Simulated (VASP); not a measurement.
A run of VASP 6.6.1 is set up as follows.

Contents of INCAR:

```
PREC = Accurate ; ENCUT = 520
EDIFF = 1E-8 ; ISMEAR = -1
SIGMA = 0.08 ; LREAL = False
LASPH = True ; NELM = 60
ALGO = Normal ; ISIF = 2
LWAVE = False ; LCHARG = False
GGA = PE ; LEFG = True
NBANDS = 12
```

Contents of KPOINTS:

```
Automatic mesh
0
Gamma
  13 13 13
```

The input POSCAR:

```
N
1.0
    0.0000000000      2.0514414928      2.1757507621
    2.0514414928      0.0000000000      2.1757507621
    2.0514414928      2.0514414928      0.0000000000
N
2
Direct
    0.0000000000      0.0000000000      0.0000000000
    0.2500000000      0.2500000000      0.2500000000
```

Potentials or basis: VASP PAW PBE potentials, release 64 (N).

Run with:

```sh
$ cat potpaw_PBE.64/N/POTCAR > POTCAR
$ mpirun -np 1 vasp_std > vasp.out
```

**Question.** Estimate the pressure.

**Answer.** -0.6 GPa.

**Question.** What does it give for the band gap on the k mesh?

**Answer.** Zero (bands 5 and 6 overlap by 1.56 eV).

Stress tensor (GPa, compression positive):
```
-2.09  0.00  0.00
 0.00 -2.09  0.00
 0.00  0.00  2.34
```

Caveat: without QUAD_EFG the Cq values of the log hold for a quadrupole moment of 1 mb, not for the nuclei.

Timing: the VASP run behind this (2 atoms in its input) took 50 s of wall time on one MPI rank of Intel Xeon 8259CL. The host was shared, so the time is rough.
